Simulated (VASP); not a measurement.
# WC in VASP: settings compared, part 2 of 3

VASP 6.6.1. Earlier steps stand in the parts before.

### 4 Single point, PBE-based screened hybrid with 25 % exact exchange

This run uses another cell than the first one, of 12.68 Å³/atom.

File POSCAR:

```
WC
1.0
    0.0000000000      2.3319154758      2.3319154758
    2.3319154758      0.0000000000      2.3319154758
    2.3319154758      2.3319154758      0.0000000000
W C
1 1
Direct
    0.0000000000      0.0000000000      0.0000000000
    0.7500000000      0.7500000000      0.7500000000
```

File INCAR.step1:

```
SYSTEM = WC
ALGO = Normal ; EDIFF = 1E-5
ENCUT = 520 ; GGA = PE
ISIF = 2 ; ISMEAR = -1
LASPH = .True. ; LCHARG = .False.
LREAL = .False. ; LWAVE = .True.
NBANDS = 16 ; NELM = 100
PREC = Accurate ; SIGMA = 0.05
```

File INCAR.step2:

```
SYSTEM = WC
AEXX = 0.25 ; ALGO = Normal
EDIFF = 1E-6 ; ENCUT = 520
GGA = PE ; HFSCREEN = 0.3
ISIF = 2 ; ISMEAR = -1
ISTART = 1 ; LASPH = .True.
LCHARG = .False. ; LHFCALC = .True.
LREAL = .False. ; LWAVE = .False.
NBANDS = 16 ; NELM = 100
PREC = Accurate ; PRECFOCK = Normal
SIGMA = 0.05
```

File KPOINTS:

```
k-points
0
Gamma
  5 5 5
  0 0 0
```

Potentials or basis: VASP PAW PBE potentials, release 64 (W_sv, C).

Launch:

```
cat potpaw_PBE.64/W_sv/POTCAR potpaw_PBE.64/C/POTCAR > POTCAR
cp INCAR.step1 INCAR
mpirun -np 1 vasp_std > vasp.out
cp INCAR.step2 INCAR
mpirun -np 1 vasp_std > vasp.out
```

OUTCAR:

```text
SYSTEM = WC
   AEXX = 0.25
   EDIFF = 1E-6
   ENCUT = 520
   GGA = PE
   HFSCREEN = 0.3
   ISIF = 2
   ISMEAR = -1
   ISTART = 1
   LASPH = .True.
   LHFCALC = .True.
   LREAL = .False.
   NELM = 100
   PREC = Accurate
   PRECFOCK = Normal

 ion  position               nearest neighbor table
   1  0.000  0.000  0.000-   2 2.02   2 2.02   2 2.02   2 2.02
   2  0.750  0.750  0.750-   1 2.02   1 2.02   1 2.02   1 2.02

  LATTYP: Found a face centered cubic cell.
 ALAT       =     4.6638309516

  Lattice vectors:

 A1 = (   0.0000000000,   2.3319154758,   2.3319154758)
 A2 = (   2.3319154758,   0.0000000000,   2.3319154758)
 A3 = (   2.3319154758,   2.3319154758,   0.0000000000)

Analysis of symmetry for initial positions (statically):
=====================================================================
 Subroutine PRICEL returns:
 Original cell was already a primitive cell.

 Routine SETGRP: Setting up the symmetry group for a
 face centered cubic supercell.

 Subroutine GETGRP returns: Found 24 space group operations
 (whereof 24 operations were pure point group operations)
 out of a pool of 48 trial point group operations.

The static configuration has the point symmetry T_d .

Analysis of symmetry for dynamics (positions and initial velocities):
=====================================================================
 Subroutine PRICEL returns:
 Original cell was already a primitive cell.

 Routine SETGRP: Setting up the symmetry group for a
 face centered cubic supercell.

 Subroutine GETGRP returns: Found 24 space group operations
 (whereof 24 operations were pure point group operations)
 out of a pool of 48 trial point group operations.

The dynamic configuration has the point symmetry T_d .

 Subroutine INISYM returns: Found 24 space group operations
 (whereof 24 operations are pure point group operations),
 and found     1 'primitive' translations

----------------------------------------------------------------------------------------

                                     Primitive cell

  volume of cell :      25.3611

  direct lattice vectors                    reciprocal lattice vectors
     0.000000000  2.331915476  2.331915476    -0.214416005  0.214416005  0.214416005
     2.331915476  0.000000000  2.331915476     0.214416005 -0.214416005  0.214416005
     2.331915476  2.331915476  0.000000000     0.214416005  0.214416005 -0.214416005

  length of vectors
     3.297826492  3.297826492  3.297826492     0.371379414  0.371379414  0.371379414

  position of ions in fractional coordinates (direct lattice)
     0.000000000  0.000000000  0.000000000
     0.750000000  0.750000000  0.750000000

  ion indices of the primitive-cell ions
   primitive index   ion index
                 1           1
                 2           2

----------------------------------------------------------------------------------------

[... 26 lines left out ...]
  0.000000  0.000000  0.000000      1.000000
  0.200000  0.000000  0.000000      8.000000
  0.400000  0.000000  0.000000      8.000000
  0.200000  0.200000  0.000000      6.000000
  0.400000  0.200000  0.000000     24.000000
 -0.400000  0.200000  0.000000     24.000000
 -0.200000  0.200000  0.000000     12.000000
  0.400000  0.400000  0.000000      6.000000
 -0.400000  0.400000  0.000000     12.000000
 -0.400000  0.400000  0.200000     24.000000
   k-points           NKPTS =     10   k-points in BZ     NKDIM =    125   number of bands    NBANDS=     16
   number of dos      NEDOS =    301   number of ions     NIONS =      2
   total plane-waves  NPLWV =  21952
   dimension x,y,z NGX =    28 NGY =   28 NGZ =   28
   dimension x,y,z NGXF=    56 NGYF=   56 NGZF=   56
   ions per type =               1   1
   NGX,Y,Z   is equivalent  to a cutoff of  14.12, 14.12, 14.12 a.u.
   NGXF,Y,Z  is equivalent  to a cutoff of  28.23, 28.23, 28.23 a.u.
 SYSTEM =  WC
   PREC   = accura    normal or accurate (medium, high low for compatibility)
   ISTART =      1    job   : 0-new  1-cont  2-samecut
   ICHARG =      0    charge: 1-file 2-atom 10-const
   ISPIN  =      1    spin polarized calculation?
   LNONCOLLINEAR =      F non collinear calculations
   LSORBIT =      F    spin-orbit coupling
   LASPH  =      T    aspherical Exc in radial PAW
   ENCUT  =  520.0 eV  38.22 Ry    6.18 a.u.   6.13  6.13  6.13*2*pi/ulx,y,z
   NELM   =    100;   NELMIN=  2; NELMDL=  0     # of ELM steps
   EDIFF  = 0.1E-05   stopping-criterion for ELM
   LREAL  =      F    real-space projection
   EDIFFG = 0.1E-04   stopping-criterion for IOM
   NSW    =      0    number of steps for IOM
   IBRION =     -1    ionic relax: 0-MD 1-quasi-New 2-CG
   NFREE  =      0    steps in history (QN), initial steepest desc. (CG)
   ISIF   =      2    stress and relaxation
   ISYM   =      3    0-nonsym 1-usesym 2-fastsym
   POTIM  = 0.5000    time-step for ionic-motion
   TEBEG  =    0.0;   TEEND  =   0.0 temperature during run
   PSTRESS=    0.0 pullay stress
   NELECT =      18.0000    total number of electrons
   NUPDOWN=      -1.0000    fix difference up-down
   EMIN   =  10.00;   EMAX   =-10.00  energy-range for DOS
   EFERMI =   0.00;   METHOD = LEGACY
   ISMEAR =    -1;   SIGMA  =   0.05  broadening in eV -4-tet -1-fermi 0-gaus
   EFERMI_NEDOS =   21; number of points for ismear=-14 and -15
   IALGO  =     38    algorithm
   IMIX   =      1    mixing-type and parameters
     AMIX     =   0.40;   BMIX     =  1.00
     AMIX_MAG =   1.60;   BMIX_MAG =  1.00
  volume/ion in A,a.u.               =      12.68        85.57
  Fermi-wavevector in a.u.,A,eV,Ry     =   1.460303  2.759572 29.014203  2.132484
  Thomas-Fermi vector in A             =   2.576768
   LORBIT       =      0    0 simple, 1 ext, 2 COOP (PROOUT), +10 PAW based schemes
   GGA     = PE    functional components
   LHFCALC =     T    Hartree Fock is set to
   PRECFOCK=normal    Normal, Fast or Accurate (Low or Medium for compatibility)
   ENCUT4O =  -1.0   cutoff for four orbital integrals eV
   NKREDX  =     1    reduce k-point grid by
   NKREDY  =     1    reduce k-point grid by
   NKREDZ  =     1    reduce k-point grid by
   AEXX    =    0.2500 exact exchange contribution
   HFSCREEN=    0.3000 screening length (either q_TF or 0.3 A-1)
   HFSCREENC=   0.3000 screening length for correlation (either q_TF or 0.3 A-1)
   ENCUTFOCK=  -1.0 apply spherical cutoff to Coloumb kernel
   IVDW    =     0    specifies the selected vdW correction
   LEPSILON=     F    determine dielectric tensor
   LRPA    =     F    only Hartree local field effects (RPA)
 non-spin polarized calculation
  energy-cutoff  :      520.00
  volume of cell :       25.36
 maximum number of plane-waves:       701
 NGX is ok and might be reduce to    28

 number of electron      18.0000000 magnetization

 Free energy of the ion-electron system (eV)
  ---------------------------------------------------
  ext. energy  EPLUGINS =         0.00000000
  ---------------------------------------------------
  free energy    TOTEN  =       -23.72941981 eV

  energy without entropy =      -23.72712783  energy(sigma->0) =      -23.72827382

 E-fermi :   9.1062     XC(G=0): -10.3443

 val. band max:        9.1057115936   @ k =   0.0000   0.0000   0.0000
 cond. band min:       9.3935889926   @ k =  -0.4000   0.2000   0.0000
 fundamental gap:      0.2878773990
 Fermi energy:         9.1061620277

 k-point     1 :       0.0000    0.0000    0.0000
  band No.  band energies     occupation
      1     -69.7495      2.00000
      2     -32.3945      2.00000
      3     -32.3945      2.00000
      4     -32.3945      2.00000
      5      -6.4583      2.00000
      6       2.5317      2.00000
[... 167 lines left out ...]
      3     -32.6158      2.00000
      4     -32.5260      2.00000
      5      -3.6968      2.00000
      6       2.0579      2.00000
[... 8 lines left out ...]
     15      21.1689      0.00000
     16      23.6640      0.00000

------------------------ aborting loop because EDIFF is reached ----------------------------------------

  FORCE on cell =-STRESS in cart. coord.  units (eV):
  Direction    XX          YY          ZZ          XY          YZ          ZX
  --------------------------------------------------------------------------------------
  -------------------------------------------------------------------------------------
  Total        0.0398471      0.0398471      0.0398471      0.0000000     -0.0000000      0.0000000
  in kB        2.5173258      2.5173258      2.5173258      0.0000000     -0.0000000      0.0000000
  external PRESSURE =       2.5173258 kB  Pullay stress =       0.0000000 kB

 VOLUME and BASIS-vectors are now :
 -----------------------------------------------------------------------------
  energy-cutoff  :      520.00
  volume of cell :       25.36
      direct lattice vectors                 reciprocal lattice vectors
     0.000000000  2.331915476  2.331915476    -0.214416005  0.214416005  0.214416005
     2.331915476  0.000000000  2.331915476     0.214416005 -0.214416005  0.214416005
     2.331915476  2.331915476  0.000000000     0.214416005  0.214416005 -0.214416005

 POSITION                                       TOTAL-FORCE (eV/Angst)
 -----------------------------------------------------------------------------------
      0.00000      0.00000      0.00000         0.000000     -0.000000     -0.000000
      3.49787      3.49787      3.49787        -0.000000      0.000000      0.000000
 -----------------------------------------------------------------------------------
    total drift:                               -0.000001     -0.000002     -0.000003

  FREE ENERGIE OF THE ION-ELECTRON SYSTEM (eV)
  ---------------------------------------------------
  free  energy   TOTEN  =       -23.7294198125 eV

  energy  without entropy=      -23.7271278292  energy(sigma->0) =      -23.72827382
```

Wall time 21 min (1 thread of Intel Xeon Platinum 8259CL at 2.50GHz (Skylake/Cascade Lake), shared host); peak memory 0.25 GiB.

What came out:

* Free energy: -23.7294 eV
* Pressure: 0.3 GPa
* Band gap on the k mesh: zero (bands 9 and 10 overlap by 0.86 eV)

Caveat: the k points lie up to 0.47 Å⁻¹ apart, too coarse for converged energies and pressures of a metal; the PAW data sets were made with another functional, which shifts forces and pressure a little; spin-orbit coupling is left out, which moves the levels of the heavy elements.

(Continued in part 3 of 3.)

The gap in the log of VASP goes by the Fermi energy; the results here count the filled bands.